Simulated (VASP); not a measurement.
# Sr2VWO6 (Fm-3m) in VASP: relaxation of the atoms with PBEsol

Aim: the relaxation of the atoms of Sr2VWO6 with PBEsol.

All numbers are computed with VASP 6.6.1; they aren't measurements. Logs are shortened: lines on timing, memory, paths and dates and some standing lists are left out, and cuts for length are marked.

## Step 1: The cell of the first run

The structure is cubic, space group Fm-3m (No. 225). The conventional cell has a = 7.868 Å, b = 7.868 Å, c = 7.868 Å, α = 90.00°, β = 90.00°, γ = 90.00°. V (site symmetry m-3m) has 6 O at 1.77 Å within 2.4 Å. W (site symmetry m-3m) has 6 O at 2.16 Å within 2.9 Å. O (site symmetry 4mm) has 1 V at 1.77 Å and 1 W at 2.16 Å within 2.4 Å. Sr (site symmetry -43m) has 12 O at 2.79 Å and 4 V at 3.41 Å and 4 W at 3.41 Å within 3.7 Å.

## Step 2: Relaxation of the atoms, PBEsol

File INCAR:

```
PREC = Accurate
ENCUT = 520
EDIFF = 1E-6
ISMEAR = -1
SIGMA = 0.1
LREAL = F
LASPH = T
NELM = 60
ALGO = Normal
ISIF = 2
LWAVE = F
LCHARG = F
GGA = PS
IBRION = 2
NSW = 80
EDIFFG = -0.03
KPAR = 2
```

File KPOINTS:

```
regular mesh
0
Gamma
  8 8 8
```

File POSCAR:

```
Sr2VWO6
1.0
    0.0000000000      3.9341917700      3.9341917700
    3.9341917700      0.0000000000      3.9341917700
    3.9341917700      3.9341917700      0.0000000000
V W O Sr
1 1 6 2
Direct
    0.5000000000      0.5000000000      0.5000000000
    0.0000000000      0.0000000000      0.0000000000
    0.7250000000      0.2750000000      0.2750000000
    0.2750000000      0.7250000000      0.2750000000
    0.2750000000      0.7250000000      0.7250000000
    0.7250000000      0.2750000000      0.7250000000
    0.2750000000      0.2750000000      0.7250000000
    0.7250000000      0.7250000000      0.2750000000
    0.2500000000      0.2500000000      0.2500000000
    0.7500000000      0.7500000000      0.7500000000
```

Potentials or basis: VASP PAW PBE potentials, release 64 (V_sv, W_sv, O, Sr_sv).

On the command line:

```console
$ cat potpaw_PBE.64/V_sv/POTCAR potpaw_PBE.64/W_sv/POTCAR potpaw_PBE.64/O/POTCAR potpaw_PBE.64/Sr_sv/POTCAR > POTCAR
$ mpirun -np 2 vasp_std > vasp.out
```

OUTCAR:

```text
PREC = Accurate
   ENCUT = 520
   EDIFF = 1E-6
   ISMEAR = -1
   LREAL = F
   LASPH = T
   NELM = 60
   ISIF = 2
   GGA = PS
   IBRION = 2
   NSW = 80
   EDIFFG = -0.03

 ion  position               nearest neighbor table
   1  0.500  0.500  0.500-   3 1.77   4 1.77   5 1.77   6 1.77   7 1.77   8 1.77   9 3.41   9 3.41
                             9 3.41   9 3.41  10 3.41  10 3.41  10 3.41  10 3.41
   2  0.000  0.000  0.000-   3 2.16   4 2.16   5 2.16   6 2.16   7 2.16   8 2.16  10 3.41  10 3.41
                            10 3.41   9 3.41  10 3.41   9 3.41   9 3.41   9 3.41
   3  0.725  0.275  0.275-   1 1.77   2 2.16   9 2.79  10 2.79  10 2.79   9 2.79
   4  0.275  0.725  0.275-   1 1.77   2 2.16   9 2.79  10 2.79  10 2.79   9 2.79
   5  0.275  0.725  0.725-   1 1.77   2 2.16   9 2.79   9 2.79  10 2.79  10 2.79
   6  0.725  0.275  0.725-   1 1.77   2 2.16   9 2.79   9 2.79  10 2.79  10 2.79
   7  0.275  0.275  0.725-   1 1.77   2 2.16   9 2.79  10 2.79  10 2.79   9 2.79
   8  0.725  0.725  0.275-   1 1.77   2 2.16   9 2.79   9 2.79  10 2.79  10 2.79
   9  0.250  0.250  0.250-   5 2.79   6 2.79   7 2.79   4 2.79   5 2.79   8 2.79   3 2.79   6 2.79
                             8 2.79   3 2.79   4 2.79   7 2.79   1 3.41   2 3.41   2 3.41   1 3.41
  10  0.750  0.750  0.750-   4 2.79   5 2.79   7 2.79   3 2.79   6 2.79   7 2.79   3 2.79   4 2.79
                             8 2.79   5 2.79   6 2.79   8 2.79   1 3.41   2 3.41   1 3.41   1 3.41

  LATTYP: Found a face centered cubic cell.
 ALAT       =     7.8683835400

  Lattice vectors:

 A1 = (   0.0000000000,   3.9341917700,   3.9341917700)
 A2 = (   3.9341917700,   0.0000000000,   3.9341917700)
 A3 = (   3.9341917700,   3.9341917700,   0.0000000000)

Analysis of symmetry for initial positions (statically):
=====================================================================
 Subroutine PRICEL returns:
 Original cell was already a primitive cell.

 Routine SETGRP: Setting up the symmetry group for a
 face centered cubic supercell.

 Subroutine GETGRP returns: Found 48 space group operations
 (whereof 48 operations were pure point group operations)
 out of a pool of 48 trial point group operations.

The static configuration has the point symmetry O_h .

Analysis of symmetry for dynamics (positions and initial velocities):
=====================================================================
 Subroutine PRICEL returns:
 Original cell was already a primitive cell.

 Routine SETGRP: Setting up the symmetry group for a
 face centered cubic supercell.

 Subroutine GETGRP returns: Found 48 space group operations
 (whereof 48 operations were pure point group operations)
 out of a pool of 48 trial point group operations.

The dynamic configuration has the point symmetry O_h .

[... 128 lines left out ...]
   EFERMI =   0.00;   METHOD = LEGACY
   ISMEAR =    -1;   SIGMA  =   0.10  broadening in eV -4-tet -1-fermi 0-gaus
   EFERMI_NEDOS =   21; number of points for ismear=-14 and -15
   IALGO  =     38    algorithm
   IMIX   =      4    mixing-type and parameters
     AMIX     =   0.40;   BMIX     =  1.00
     AMIX_MAG =   1.60;   BMIX_MAG =  1.00
  volume/ion in A,a.u.               =      12.18        82.19
  Fermi-wavevector in a.u.,A,eV,Ry     =   1.440684  2.722498 28.239841  2.075570
  Thomas-Fermi vector in A             =   2.559400
   LORBIT       =      0    0 simple, 1 ext, 2 COOP (PROOUT), +10 PAW based schemes
   GGA     = PS    functional components
   LHFCALC =     F    Hartree Fock is set to
   AEXX    =    0.0000 exact exchange contribution
   IVDW    =     0    specifies the selected vdW correction
   LEPSILON=     F    determine dielectric tensor
   LRPA    =     F    only Hartree local field effects (RPA)
 conjugate gradient relaxation of ions
 non-spin polarized calculation
  energy-cutoff  :      520.00
  volume of cell :      121.79
 maximum number of plane-waves:      3306
 NGX is ok and might be reduce to    42
   NGX = 21   NGY = 21   NGZ = 21

--------------------------------------- Ionic step        1  -------------------------------------------

 number of electron      83.0000027 magnetization

 Free energy of the ion-electron system (eV)
  ---------------------------------------------------
  ext. energy  EPLUGINS =         0.00000000
  ---------------------------------------------------
  free energy    TOTEN  =       -82.02308947 eV

  energy without entropy =      -81.89593338  energy(sigma->0) =      -81.95951142

------------------------ aborting loop because EDIFF is reached ----------------------------------------

  FORCE on cell =-STRESS in cart. coord.  units (eV):
  Direction    XX          YY          ZZ          XY          YZ          ZX
  --------------------------------------------------------------------------------------
  -------------------------------------------------------------------------------------
  Total        0.6068300      0.6068300      0.6068300     -0.0000000     -0.0000000      0.0000000
  in kB        7.9832748      7.9832748      7.9832748     -0.0000000     -0.0000000      0.0000000
  external PRESSURE =       7.9832748 kB  Pullay stress =       0.0000000 kB
[... 119 lines left out ...]
--------------------------------------- Ionic step        4  -------------------------------------------

 number of electron      83.0000029 magnetization

 Free energy of the ion-electron system (eV)
  ---------------------------------------------------
  ext. energy  EPLUGINS =         0.00000000
  ---------------------------------------------------
  free energy    TOTEN  =       -85.32993029 eV

  energy without entropy =      -85.20363886  energy(sigma->0) =      -85.26678458

 E-fermi :   6.9518     XC(G=0): -11.6478

 val. band max:        6.9152420467   @ k =  -0.3750   0.2500   0.0000
 cond. band min:       6.9953805548   @ k =  -0.3750   0.2500   0.1250
 fundamental gap:      0.0801385081
 Fermi energy:         6.9518250821

 k-point     1 :       0.0000    0.0000    0.0000
  band No.  band energies     occupation
      1     -69.2501      2.00000
      2     -58.3965      2.00000
      3     -33.5464      2.00000
      4     -33.5464      2.00000
      5     -33.5464      2.00000
      6     -32.3934      2.00000
[... 1237 lines left out ...]
     48       9.6843      0.00000
     49      11.3945      0.00000

 [... further k-points ...]

------------------------ aborting loop because EDIFF is reached ----------------------------------------

  FORCE on cell =-STRESS in cart. coord.  units (eV):
  Direction    XX          YY          ZZ          XY          YZ          ZX
  --------------------------------------------------------------------------------------
  -------------------------------------------------------------------------------------
  Total       -3.8182954     -3.8182954     -3.8182954      0.0000000      0.0000000      0.0000000
  in kB      -50.2323544    -50.2323544    -50.2323544      0.0000000      0.0000000      0.0000000
  external PRESSURE =     -50.2323544 kB  Pullay stress =       0.0000000 kB
[... 25 lines left out ...]
  FREE ENERGIE OF THE ION-ELECTRON SYSTEM (eV)
  ---------------------------------------------------
  free  energy   TOTEN  =       -85.3299302922 eV

  energy  without entropy=      -85.2036388644  energy(sigma->0) =      -85.26678458

 reached required accuracy - stopping structural energy minimisation
```

OSZICAR:

```text
N       E                     dE             d eps       ncg     rms          rms(c)
DAV:   1     0.894227586367E+03    0.89423E+03   -0.45386E+04  2850   0.176E+03
DAV:   2    -0.182275724239E+02   -0.91246E+03   -0.88935E+03  3336   0.497E+02
DAV:   3    -0.944001521219E+02   -0.76173E+02   -0.75479E+02  3535   0.146E+02
DAV:   4    -0.977442354716E+02   -0.33441E+01   -0.33225E+01  4163   0.249E+01
[... 46 lines left out ...]
DAV:   3    -0.853304908848E+02   -0.43353E-03   -0.64586E-03  3659   0.251E-01    0.254E-01
DAV:   4    -0.853299897462E+02    0.50114E-03   -0.71530E-03  3509   0.238E-01    0.119E-01
DAV:   5    -0.853299330323E+02    0.56714E-04   -0.46423E-04  3251   0.699E-02    0.119E-02
DAV:   6    -0.853299308262E+02    0.22061E-05   -0.78321E-06  3091   0.143E-02    0.583E-03
DAV:   7    -0.853299302922E+02    0.53402E-06   -0.21987E-06  1811   0.831E-03
   4 F= -.85329930E+02 E0= -.85266785E+02  d E =-.330684E+01
```

Wall time 6.2 min (2 MPI ranks of Intel Xeon Platinum 8259CL at 2.50GHz (Skylake/Cascade Lake), shared host); peak memory 0.37 GiB.

What came out:

| Item | Value |
| --- | --- |
| Free energy | -85.3299 eV |
| Energy gained by relaxing | 330.7 meV/atom |
| Ionic steps | 4 |
| Pressure after relaxing | -5.0 GPa |
| Largest force after relaxing | 0.019 eV/Å |
| Band gap on the k mesh | zero (an odd number of electrons rules out a gap without spin polarisation) |

Forces in eV/Å, atoms in the order of the input:
```
V    0.000  0.000  0.000
W    0.000  0.000  0.000
O   -0.019  0.000  0.000
O    0.000 -0.019  0.000
O    0.019  0.000  0.000
O    0.000  0.019  0.000
O    0.000  0.000 -0.019
O    0.000  0.000  0.019
Sr   0.000  0.000  0.000
Sr   0.000  0.000  0.000
```

The path:
| step | energy change (eV) | largest force (eV/Å) | pressure (GPa) |
| --- | --- | --- | --- |
| 1 | 0.0000 | 6.0998 | 0.80 |
| 2 | -2.1777 | 3.8014 | 5.20 |
| 3 | -3.3050 | 0.1405 | -5.20 |
| 4 | -3.3068 | 0.0192 | -5.02 |

Final structure:
```yaml
crystal:
  lattice:
    - [0.00000, 3.93419, 3.93419]
    - [3.93419, 0.00000, 3.93419]
    - [3.93419, 3.93419, 0.00000]
  atoms:
    - { symbol: V, position: [0.50000, 0.50000, 0.50000] }
    - { symbol: W, position: [0.00000, 0.00000, 0.00000] }
    - { symbol: O, position: [0.74898, 0.25102, 0.25102] }
    - { symbol: O, position: [0.25102, 0.74898, 0.25102] }
    - { symbol: O, position: [0.25102, 0.74898, 0.74898] }
    - { symbol: O, position: [0.74898, 0.25102, 0.74898] }
    - { symbol: O, position: [0.25102, 0.25102, 0.74898] }
    - { symbol: O, position: [0.74898, 0.74898, 0.25102] }
    - { symbol: Sr, position: [0.25000, 0.25000, 0.25000] }
    - { symbol: Sr, position: [0.75000, 0.75000, 0.75000] }
```

Caveat: the PAW data sets were made with another functional, which shifts forces and pressure a little; spin-orbit coupling is left out, which moves the levels of the heavy elements; an odd number of electrons without spin polarisation forces a metal; a magnetic or distorted state may lie lower; the run has no spin polarisation; semilocal functionals often make such compounds metallic where correlation or magnetic order opens a gap, which also shifts bond lengths. With open d or f shells a metallic result of PBEsol can be an artefact of self-interaction; +U or a hybrid may open a gap.

The gap in the log of VASP goes by the Fermi energy; the results here count the filled bands.